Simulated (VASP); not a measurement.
# SnTe (Fm-3m) in VASP: single point with PBE-based screened hybrid with 35 % exact exchange

Aim: the single point of SnTe with PBE-based screened hybrid with 35 % exact exchange.

Program: VASP 6.6.1. These are calculated values, not measurements. Logs are shortened: lines on timing, memory, paths and dates and some standing lists are left out, and cuts for length are marked.

**1. The cell of the first run**

It takes space group Fm-3m (No. 225, cubic). The conventional cell has a = 6.302 Å, b = 6.302 Å, c = 6.302 Å, α = 90.00°, β = 90.00°, γ = 90.00°. Sn (site symmetry m-3m) has 6 Te at 3.15 Å within 4.1 Å. Within 4.1 Å of Te (site symmetry m-3m) lie 6 Sn at 3.15 Å.

**2. Single point, PBE-based screened hybrid with 35 % exact exchange**

File POSCAR:

```
SnTe
1.0
    0.0000000000      3.1508500000      3.1508500000
    3.1508500000      0.0000000000      3.1508500000
    3.1508500000      3.1508500000      0.0000000000
Sn Te
1 1
Direct
    0.0000000000      0.0000000000      0.0000000000
    0.5000000000      0.5000000000      0.5000000000
```

File INCAR.step1:

```
PREC = Accurate
ENCUT = 400
EDIFF = 1E-5
ISMEAR = 0
SIGMA = 0.01
LREAL = False
LASPH = True
NELM = 120
ALGO = Normal
ISIF = 2
LWAVE = True
NBANDS = 17
GGA = PE
GGA_COMPAT = False
```

File INCAR.step2:

```
PREC = Accurate
ENCUT = 400
EDIFF = 1E-6
ISMEAR = 0
SIGMA = 0.01
LREAL = False
LASPH = True
NELM = 120
ALGO = Normal
ISIF = 2
LWAVE = False
LCHARG = True
GGA = PE
LHFCALC = True
AEXX = 0.35
HFSCREEN = 0.20786987370883472
PRECFOCK = Normal
LELF = True
LVHAR = True
NBANDS = 17
ISTART = 1
GGA_COMPAT = False
```

File KPOINTS:

```
Automatic mesh
0
Gamma
  3 3 3
```

Potentials or basis: VASP PAW PBE potentials, release 64 (Sn_d, Te).

Command:

```console
$ cat potpaw_PBE.64/Sn_d/POTCAR potpaw_PBE.64/Te/POTCAR > POTCAR
$ cp INCAR.step1 INCAR
$ mpirun -np 1 vasp_std > vasp.out
$ cp INCAR.step2 INCAR
$ mpirun -np 1 vasp_std > vasp.out
```

OUTCAR:

```text
PREC = Accurate
   ENCUT = 400
   EDIFF = 1E-6
   ISMEAR = 0
   LREAL = False
   LASPH = True
   NELM = 120
   ISIF = 2
   GGA = PE
   LHFCALC = True
   AEXX = 0.35
   HFSCREEN = 0.20786987370883472
   PRECFOCK = Normal
   ISTART = 1

 ion  position               nearest neighbor table
   1  0.000  0.000  0.000-   2 3.15   2 3.15   2 3.15   2 3.15   2 3.15   2 3.15
   2  0.500  0.500  0.500-   1 3.15   1 3.15   1 3.15   1 3.15   1 3.15   1 3.15

  LATTYP: Found a face centered cubic cell.
 ALAT       =     6.3017000000

  Lattice vectors:

 A1 = (   0.0000000000,   3.1508500000,   3.1508500000)
 A2 = (   3.1508500000,   0.0000000000,   3.1508500000)
 A3 = (   3.1508500000,   3.1508500000,   0.0000000000)

Analysis of symmetry for initial positions (statically):
=====================================================================
 Subroutine PRICEL returns:
 Original cell was already a primitive cell.

 Routine SETGRP: Setting up the symmetry group for a
 face centered cubic supercell.

 Subroutine GETGRP returns: Found 48 space group operations
 (whereof 48 operations were pure point group operations)
 out of a pool of 48 trial point group operations.

The static configuration has the point symmetry O_h .

Analysis of symmetry for dynamics (positions and initial velocities):
=====================================================================
 Subroutine PRICEL returns:
 Original cell was already a primitive cell.

 Routine SETGRP: Setting up the symmetry group for a
 face centered cubic supercell.

 Subroutine GETGRP returns: Found 48 space group operations
 (whereof 48 operations were pure point group operations)
 out of a pool of 48 trial point group operations.

The dynamic configuration has the point symmetry O_h .

 Subroutine INISYM returns: Found 48 space group operations
 (whereof 48 operations are pure point group operations),
 and found     1 'primitive' translations

----------------------------------------------------------------------------------------

                                     Primitive cell

  volume of cell :      62.5624

  direct lattice vectors                    reciprocal lattice vectors
     0.000000000  3.150850000  3.150850000    -0.158687338  0.158687338  0.158687338
     3.150850000  0.000000000  3.150850000     0.158687338 -0.158687338  0.158687338
     3.150850000  3.150850000  0.000000000     0.158687338  0.158687338 -0.158687338

  length of vectors
     4.455974803  4.455974803  4.455974803     0.274854533  0.274854533  0.274854533

  position of ions in fractional coordinates (direct lattice)
     0.000000000  0.000000000  0.000000000
     0.500000000  0.500000000  0.500000000

  ion indices of the primitive-cell ions
   primitive index   ion index
                 1           1
                 2           2

----------------------------------------------------------------------------------------

 KPOINTS: Automatic mesh

Automatic generation of k-mesh.
 Grid dimensions read from file:
 generate k-points for:    3    3    3

 Generating k-lattice:

  Cartesian coordinates                     Fractional coordinates (reciprocal lattice)
    -0.052895779  0.052895779  0.052895779     0.333333333  0.000000000  0.000000000
     0.052895779 -0.052895779  0.052895779     0.000000000  0.333333333  0.000000000
     0.052895779  0.052895779 -0.052895779     0.000000000  0.000000000  0.333333333

  Length of vectors
     0.091618178  0.091618178  0.091618178

  Shift w.r.t. Gamma in fractional coordinates (k-lattice)
     0.000000000  0.000000000  0.000000000

 Subroutine IBZKPT returns following result:
 ===========================================

 Found      4 irreducible k-points:

 Following reciprocal coordinates:
            Coordinates               Weight
  0.000000  0.000000  0.000000      1.000000
  0.333333  0.000000  0.000000      8.000000
  0.333333  0.333333  0.000000      6.000000
 -0.333333  0.333333  0.000000     12.000000
   k-points           NKPTS =      4   k-points in BZ     NKDIM =     27   number of bands    NBANDS=     17
   number of dos      NEDOS =    301   number of ions     NIONS =      2
   total plane-waves  NPLWV =  27000
   dimension x,y,z NGX =    30 NGY =   30 NGZ =   30
   dimension x,y,z NGXF=    60 NGYF=   60 NGZF=   60
   ions per type =               1   1
   NGX,Y,Z   is equivalent  to a cutoff of  11.19, 11.19, 11.19 a.u.
   NGXF,Y,Z  is equivalent  to a cutoff of  22.39, 22.39, 22.39 a.u.
 SYSTEM =  unknown system
   PREC   = accura    normal or accurate (medium, high low for compatibility)
   ISTART =      1    job   : 0-new  1-cont  2-samecut
   ICHARG =      0    charge: 1-file 2-atom 10-const
   ISPIN  =      1    spin polarized calculation?
   LNONCOLLINEAR =      F non collinear calculations
   LSORBIT =      F    spin-orbit coupling
   LASPH  =      T    aspherical Exc in radial PAW
   ENCUT  =  400.0 eV  29.40 Ry    5.42 a.u.   7.27  7.27  7.27*2*pi/ulx,y,z
   NELM   =    120;   NELMIN=  2; NELMDL=  0     # of ELM steps
   EDIFF  = 0.1E-05   stopping-criterion for ELM
   LREAL  =      F    real-space projection
   EDIFFG = 0.1E-04   stopping-criterion for IOM
   NSW    =      0    number of steps for IOM
   IBRION =     -1    ionic relax: 0-MD 1-quasi-New 2-CG
   NFREE  =      0    steps in history (QN), initial steepest desc. (CG)
   ISIF   =      2    stress and relaxation
   ISYM   =      3    0-nonsym 1-usesym 2-fastsym
   POTIM  = 0.5000    time-step for ionic-motion
   TEBEG  =    0.0;   TEEND  =   0.0 temperature during run
   PSTRESS=    0.0 pullay stress
   NELECT =      20.0000    total number of electrons
   NUPDOWN=      -1.0000    fix difference up-down
   EMIN   =  10.00;   EMAX   =-10.00  energy-range for DOS
   EFERMI =   0.00;   METHOD = LEGACY
   ISMEAR =     0;   SIGMA  =   0.01  broadening in eV -4-tet -1-fermi 0-gaus
   EFERMI_NEDOS =   21; number of points for ismear=-14 and -15
   IALGO  =     38    algorithm
   IMIX   =      1    mixing-type and parameters
     AMIX     =   0.40;   BMIX     =  1.00
     AMIX_MAG =   1.60;   BMIX_MAG =  1.00
  volume/ion in A,a.u.               =      31.28       211.10
  Fermi-wavevector in a.u.,A,eV,Ry     =   1.119387  2.115336 17.048485  1.253028
  Thomas-Fermi vector in A             =   2.256026
   LORBIT       =      0    0 simple, 1 ext, 2 COOP (PROOUT), +10 PAW based schemes
   GGA     = PE    functional components
   LHFCALC =     T    Hartree Fock is set to
   PRECFOCK=normal    Normal, Fast or Accurate (Low or Medium for compatibility)
   ENCUT4O =  -1.0   cutoff for four orbital integrals eV
   NKREDX  =     1    reduce k-point grid by
   NKREDY  =     1    reduce k-point grid by
   NKREDZ  =     1    reduce k-point grid by
   AEXX    =    0.3500 exact exchange contribution
   HFSCREEN=    0.2079 screening length (either q_TF or 0.3 A-1)
   HFSCREENC=   0.2079 screening length for correlation (either q_TF or 0.3 A-1)
   ENCUTFOCK=  -1.0 apply spherical cutoff to Coloumb kernel
   IVDW    =     0    specifies the selected vdW correction
   LEPSILON=     F    determine dielectric tensor
   LRPA    =     F    only Hartree local field effects (RPA)
 non-spin polarized calculation
 Gauss-broadening in eV      SIGMA  =   0.01
  energy-cutoff  :      400.00
  volume of cell :       62.56
 maximum number of plane-waves:      1149
 NGX is ok and might be reduce to    30

 number of electron      19.9999997 magnetization

 Free energy of the ion-electron system (eV)
  ---------------------------------------------------
  ext. energy  EPLUGINS =         0.00000000
  ---------------------------------------------------
  free energy    TOTEN  =        -9.81350221 eV

  energy without entropy =       -9.81350221  energy(sigma->0) =       -9.81350221

 E-fermi :   6.2030     XC(G=0):  -7.2985

 val. band max:        6.0988086536   @ k =   0.3333   0.0000   0.0000
 cond. band min:       8.1030963195   @ k =   0.3333   0.0000   0.0000
 fundamental gap:      2.0042876659
 Fermi energy:         6.2029709117

 k-point     1 :       0.0000    0.0000    0.0000
  band No.  band energies     occupation
      1     -18.4785      2.00000
      2     -18.4785      2.00000
      3     -18.4640      2.00000
      4     -18.4640      2.00000
      5     -18.4640      2.00000
      6      -8.0462      2.00000
      7       1.4852      2.00000
      8       4.0553      2.00000
      9       4.0553      2.00000
     10       4.0554      2.00000
     11      10.9549      0.00000
     12      10.9549      0.00000
     13      10.9549      0.00000
     14      12.1037      0.00000
     15      12.1037      0.00000
     16      12.1037      0.00000
     17      14.3019      0.00000

 k-point     2 :       0.3333    0.0000    0.0000
  band No.  band energies     occupation
      1     -18.4835      2.00000
      2     -18.4835      2.00000
      3     -18.4630      2.00000
      4     -18.4589      2.00000
      5     -18.4589      2.00000
      6      -7.0726      2.00000
      7      -1.9354      2.00000
      8       4.2915      2.00000
      9       4.2915      2.00000
     10       6.0988      2.00000
     11       8.1031      0.00000
     12       8.1031      0.00000
     13       8.1406      0.00000
     14      13.3441      0.00000
     15      14.4003      0.00000
     16      14.4003      0.00000
     17      18.5930      0.00000

 k-point     3 :       0.3333    0.3333    0.0000
  band No.  band energies     occupation
      1     -18.4937      2.00000
      2     -18.4749      2.00000
      3     -18.4670      2.00000
      4     -18.4555      2.00000
      5     -18.4555      2.00000
      6      -6.7842      2.00000
      7      -0.9129      2.00000
      8       2.5716      2.00000
      9       2.6112      2.00000
     10       2.6112      2.00000
     11       9.6990      0.00000
     12      11.2631      0.00000
     13      11.9995      0.00000
     14      11.9995      0.00000
     15      15.7310      0.00000
     16      16.6606      0.00000
     17      17.0334      0.00000

 k-point     4 :      -0.3333    0.3333    0.0000
  band No.  band energies     occupation
      1     -18.4909      2.00000
      2     -18.4809      2.00000
      3     -18.4620      2.00000
      4     -18.4574      2.00000
      5     -18.4552      2.00000
      6      -6.2006      2.00000
      7      -2.1521      2.00000
      8       0.9354      2.00000
      9       3.2678      2.00000
     10       4.2592      2.00000
     11       9.4684      0.00000
     12       9.7951      0.00000
     13      12.6261      0.00000
     14      12.7024      0.00000
     15      15.0124      0.00000
     16      15.2805      0.00000
     17      17.7163      0.00000

------------------------ aborting loop because EDIFF is reached ----------------------------------------

  FORCE on cell =-STRESS in cart. coord.  units (eV):
  Direction    XX          YY          ZZ          XY          YZ          ZX
  --------------------------------------------------------------------------------------
  -------------------------------------------------------------------------------------
  Total        0.0647639      0.0647639      0.0647639      0.0000000      0.0000000      0.0000000
  in kB        1.6585582      1.6585582      1.6585582      0.0000000      0.0000000      0.0000000
  external PRESSURE =       1.6585582 kB  Pullay stress =       0.0000000 kB

 VOLUME and BASIS-vectors are now :
 -----------------------------------------------------------------------------
  energy-cutoff  :      400.00
  volume of cell :       62.56
      direct lattice vectors                 reciprocal lattice vectors
     0.000000000  3.150850000  3.150850000    -0.158687338  0.158687338  0.158687338
     3.150850000  0.000000000  3.150850000     0.158687338 -0.158687338  0.158687338
     3.150850000  3.150850000  0.000000000     0.158687338  0.158687338 -0.158687338

 POSITION                                       TOTAL-FORCE (eV/Angst)
 -----------------------------------------------------------------------------------
      0.00000      0.00000      0.00000         0.000000     -0.000000     -0.000000
      3.15085      3.15085      3.15085        -0.000000      0.000000      0.000000
 -----------------------------------------------------------------------------------
    total drift:                                0.000001     -0.000005      0.000001

  FREE ENERGIE OF THE ION-ELECTRON SYSTEM (eV)
  ---------------------------------------------------
  free  energy   TOTEN  =        -9.8135022131 eV

  energy  without entropy=       -9.8135022131  energy(sigma->0) =       -9.81350221
```

Run time: 2.5 min. Hardware: 1 thread of Intel Xeon 8481C, shared host; peak memory 0.27 GiB.

What came out:

```yaml
Free_energy: -9.8135 eV
Pressure: 0.2 GPa
```

Levels at points of the mesh, in eV from the Fermi level:
| k point | band 8 | band 9 | band 10 | band 11 | band 12 | band 13 |
| --- | --- | --- | --- | --- | --- | --- |
| (0.00, 0.00, 0.00) | -2.15 | -2.15 | -2.15 | 4.75 | 4.75 | 4.75 |

Caveat: the k points lie up to 0.58 Å⁻¹ apart; this odd mesh misses L, so gap, dielectric constants and Born charges aren't listed; the PAW data sets were made with another functional, which shifts forces and pressure a little; spin-orbit coupling is left out, which moves the levels of the heavy elements.
